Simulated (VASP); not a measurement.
Set up this calculation in VASP 6.6.1, as the native input.

| Item | Value |
| --- | --- |
| Task | relaxation of cell and atoms |
| Functional | PBE |
| Potentials or basis | VASP PAW PBE potentials, release 64 (Si, B, W_sv) |
| Cutoff | 600 eV |
| k mesh | 6 × 4 × 2 |
| Occupations | gaussian, width 0.1 eV |
| Spin | no spin polarisation |
| Dipole correction | no |
| Further INCAR settings | ALGO = Normal; EDIFF = 1e-06; IBRION = 2; EDIFFG = -0.04; NSW = 90; ISIF = 3 |

The structure of Si4BW lies in POSCAR:

```
Si4BW
1.0
    2.7708504764      0.0000000000      0.0000000000
   -0.0114949815      5.6263747087      0.0000000000
   -0.0790829355     -0.0893381736     11.2135352367
Si B W
8 2 2
Direct
    0.0069048071      0.1635547665      0.8212562611
    0.9957820153      0.1582114180      0.3256264024
    0.0002160293      0.8344229481      0.6828491755
    0.0059233072      0.8497158597      0.1726526343
    0.0092400802      0.3661033294      0.5778626200
    0.0042128087      0.3478606832      0.0749653510
    0.9991238364      0.6214380311      0.9294483027
    0.9937106801      0.6615004973      0.4173153736
    0.9845097314      0.4983353535      0.7517832992
    0.0013733320      0.5025700697      0.2455785973
    0.5003086541      0.0066025999      0.5074338611
    0.4986947183      0.9896844435      0.9932281219
```

These files were run (other wordings do the same):

INCAR

```
SYSTEM = Si4BW
ALGO = Normal
EDIFF = 1E-6
EDIFFG = -0.04
ENCUT = 600
GGA = PE
IBRION = 2
ISIF = 3
ISMEAR = 0
LASPH = .True.
LCHARG = .False.
LREAL = .False.
LWAVE = .False.
NELM = 100
NSW = 90
PREC = Accurate
SIGMA = 0.1
```

KPOINTS

```
k-points
0
Gamma
  6 4 2
  0 0 0
```

Potentials or basis: VASP PAW PBE potentials, release 64 (Si, B, W_sv).

Launch:

```bash
$ cat potpaw_PBE.64/Si/POTCAR potpaw_PBE.64/B/POTCAR potpaw_PBE.64/W_sv/POTCAR > POTCAR
$ mpirun -np 1 vasp_std > vasp.out
```

It gave:

```
Relaxed volume                        : 14.37 Å³/atom
Relaxed cell                          : a = 2.675 Å, b = 5.678 Å, c = 11.357 Å, α = 90.01°, β = 90.00°, γ = 90.00°
Space group after relaxing (to 0.1 Å) : P4/m (No. 83)
Energy gained by relaxing             : 30.4 meV/atom
Ionic steps                           : 16
Pressure after relaxing               : 0.0 GPa
Largest force after relaxing          : 0.020 eV/Å
Band gap on the k mesh                : zero (bands 33 and 34 overlap by 3.21 eV)
```

Caveat: the k points lie up to 0.39 Å⁻¹ apart in the final cell, too coarse for converged energies and pressures of a metal; spin-orbit coupling is left out, which moves the levels of the heavy elements.

Wall time 42 min on 1 thread of Intel(R) Xeon(R) Platinum 8259CL CPU @ 2.50GHz (Skylake/Cascade Lake), with other jobs on the host, peak memory 0.47 GiB.
